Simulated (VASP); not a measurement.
## KRbF2: single point with r2SCAN

Crystal: KRbF2.

```
K Rb F
1.0
     1.93283    1.11592    6.34523
    -1.93283    1.11592    6.34523
     0.00000   -2.23184    6.34523
K Rb F
1 1 2
Direct
  0.00000 0.00000 0.00000
  0.50000 0.50000 0.50000
  0.25488 0.25488 0.25488
  0.74512 0.74512 0.74512
```

| Item | Value |
| --- | --- |
| Program | VASP 6.6.1 |
| Task | single point |
| Functional | r2SCAN |
| Potentials or basis | VASP PAW PBE potentials, release 64 (K_sv, Rb_sv, F) |
| Cutoff | 520 eV |
| k mesh | 6 × 6 × 6 |
| Occupations | gaussian, width 0.01 eV |
| Spin | no spin polarisation |
| Dipole correction | no |
| Further INCAR settings | ALGO = Normal; EDIFF = 1e-07; NBANDS = 24 |

```yaml
Pressure: 0.0 GPa
Band_gap_on_the_k_mesh: 6.64 eV
```

Levels at points of the mesh, in eV from the valence-band top:
```tsv
k point	band 12	band 13	band 14	band 15	band 16	band 17	band 18	band 19	band 20	band 21
(0.00, 0.00, 0.00)	-0.37	-0.37	-0.02	-0.02	0.00	6.64	9.10	11.07	11.07	11.19
(0.50, 0.00, 0.00)	-0.33	-0.30	-0.23	-0.14	-0.08	8.70	9.83	10.28	10.58	11.88
(0.50, 0.50, 0.00)	-0.37	-0.36	-0.06	-0.02	0.00	8.14	9.38	10.71	11.35	12.31
(0.50, 0.50, 0.50)	-0.36	-0.20	-0.20	-0.19	-0.19	7.84	8.45	10.07	10.72	11.61
```

Run time: 12 min on 1 thread of Intel(R) Xeon(R) Platinum 8488C (Sapphire Rapids) (shared host), peak memory 0.41 GiB.

Caveat: the PAW data sets were made with another functional, which shifts forces and pressure a little. A k mesh can miss the band edges.
